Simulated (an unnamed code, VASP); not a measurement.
**CdS in VASP and in the unnamed code**

```
Cd S
1.0
     4.38771    0.00000    0.00000
    -2.19386    3.79987    0.00000
     0.00000    0.00000    5.77190
Cd S
2 2
Cartesian
  0.0000 2.5332 1.4430
  2.1939 1.2666 4.3289
  2.1939 1.2666 1.4430
  0.0000 2.5332 4.3289
```

Alike in both runs: task single point; functional PBE; k mesh 6 × 6 × 4; no spin polarisation.

|  | VASP | unnamed code |
| --- | --- | --- |
| version | VASP 6.6.1 | unnamed code |
| potentials or method | VASP PAW PBE potentials, release 64 (Cd, S) | plane waves, PAW |
| plane-wave cutoff (eV) | 520 | 420 |
| occupations | gaussian, width 0.01 eV | fixed |
| valence electrons in the cell | 36 | 52 |

|  | VASP | unnamed code | unnamed code less VASP |
| --- | --- | --- | --- |
| gap on the k mesh at the Fermi level (eV) | 1.05 | 1.06 | +0.010 |
| pressure (GPa) | 2.2 | 1.9 | -0.36 |
| traceless stress, the component that is largest in VASP (GPa) | -0.47 | -0.36 | +0.114 |

VASP's potentials hold 36 valence electrons a cell and the unnamed code's 52, so a difference there can come from the potentials and not from the codes.

Time and hardware:

|  | VASP | unnamed code |
| --- | --- | --- |
| wall time | not given | 1.7 s |
| run on | 1 core | 2 threads |
| processor | Intel Xeon Platinum 8259CL (Skylake/Cascade Lake) | Arm Neoverse V1 |
| launch command | `mpirun -np 1 vasp_std > vasp.out` | `dft run input.yaml --threads 2 --pin off --max-ram 2764MiB --backend cpu --events-out ev --progress --plain --runs-dir out` |

Each time is that of a single run on a host shared with other jobs, which can slow it. A run may also have computed things that aren't shown. The unnamed code was a development build.
